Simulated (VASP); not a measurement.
In2O3: relaxation of cell and atoms with LDA

In2O3:

```xyz
5
Lattice="3.4343 0.0000 0.0000 -1.7171 2.9742 0.0000 0.0000 0.0000 6.3643" Properties=species:S:1:pos:R:3 pbc="T T T"
In    0.0000    1.9828    1.4736
In    1.7171    0.9914    4.8907
O     0.0000    0.0000    0.0000
O     0.0000    1.9828    4.1863
O     1.7171    0.9914    2.1780
```

```
Program                : VASP 6.6.1
Task                   : relaxation of cell and atoms
Functional             : LDA
Potentials or basis    : VASP PAW LDA potentials, release 64 (In_d, O)
Cutoff                 : 600 eV
k mesh                 : 12 × 12 × 4
Occupations            : fermi-dirac, width 0.02 eV
Spin                   : no spin polarisation
Dipole correction      : no
Further INCAR settings : ALGO = Normal; EDIFF = 1e-07; IBRION = 2; EDIFFG = -0.005; NSW = 80; ISIF = 3
```

```yaml
Relaxed_volume: 11.95 Å³/atom
Relaxed_cell: a = 3.406 Å, b = 3.406 Å, c = 5.947 Å, α = 90.00°, β = 90.00°, γ = 120.00°
Space_group_after_relaxing_to_0.1_Å: P-3m1 (No. 164)
Energy_gained_by_relaxing: 35.4 meV/atom
Ionic_steps: 18
Pressure_after_relaxing: 0.0 GPa
Band_gap_on_the_k_mesh: 0.81 eV (least direct gap 0.90 eV)
```

Forces in eV/Å, atoms in the order of the input:
```
In   0.000  0.000 -0.002
In   0.000  0.000  0.002
O    0.000  0.000  0.000
O    0.000  0.000  0.003
O    0.000  0.000 -0.003
```

Step by step:
```tsv
step	energy change (eV)	largest force (eV/Å)	pressure (GPa)	volume (Å³)
1	0.0000	0.2420	-10.37	65.01
2	0.0246	0.8471	13.59	57.40
3	-0.1362	0.2292	-0.47	61.18
4	-0.1362	0.2398	-0.23	61.10
5	-0.1500	0.1363	0.04	60.62
6	-0.1524	0.3108	0.25	60.32
7	-0.1627	0.2636	-0.13	60.22
8	-0.1754	0.0903	-0.80	59.88
9	-0.1756	0.1154	-0.77	59.93
10	-0.1718	0.1627	2.09	59.12
11	-0.1767	0.0289	0.15	59.66
12	-0.1769	0.0215	-0.03	59.74
13	-0.1769	0.0199	-0.08	59.76
14	-0.1769	0.0204	-0.07	59.76
15	-0.1770	0.0061	0.04	59.72
16	-0.1770	0.0066	0.05	59.72
17	-0.1770	0.0095	-0.07	59.75
18	-0.1770	0.0029	0.00	59.73
```

Final structure:
```yaml
crystal:
  lattice:
    - [3.40555, 0.00000, 0.00000]
    - [-1.70278, 2.94930, 0.00000]
    - [0.00000, 0.00000, 5.94683]
  atoms:
    - { symbol: In, position: [0.33333, 0.66667, 0.23861] }
    - { symbol: In, position: [0.66667, 0.33333, 0.76139] }
    - { symbol: O, position: [0.00000, 0.00000, 0.00000] }
    - { symbol: O, position: [0.33333, 0.66667, 0.65205] }
    - { symbol: O, position: [0.66667, 0.33333, 0.34795] }
```

Levels at points of the mesh, in eV from the valence-band top:
| k point | band 18 | band 19 | band 20 | band 21 | band 22 | band 23 | band 24 | band 25 | band 26 |
| --- | --- | --- | --- | --- | --- | --- | --- | --- | --- |
| (0.00, 0.00, 0.00) | -1.16 | -1.16 | -0.59 | -0.59 | -0.09 | 0.81 | 5.28 | 6.08 | 10.99 |
| (0.50, 0.00, 0.00) | -1.57 | -1.43 | -1.10 | -0.63 | -0.31 | 3.94 | 6.29 | 7.21 | 9.59 |
| (0.00, 0.00, 0.50) | -1.56 | -0.85 | -0.85 | -0.72 | -0.72 | 3.01 | 4.04 | 5.64 | 10.07 |
| (0.50, 0.00, 0.50) | -2.60 | -1.92 | -1.28 | -0.26 | -0.01 | 4.38 | 6.14 | 6.52 | 8.82 |

It took 51 min on 1 thread of Intel Xeon 8259CL (shared host), peak memory 0.27 GiB.

Caveat: spin-orbit coupling is left out, which moves the levels of the heavy elements. A k mesh can miss the band edges.
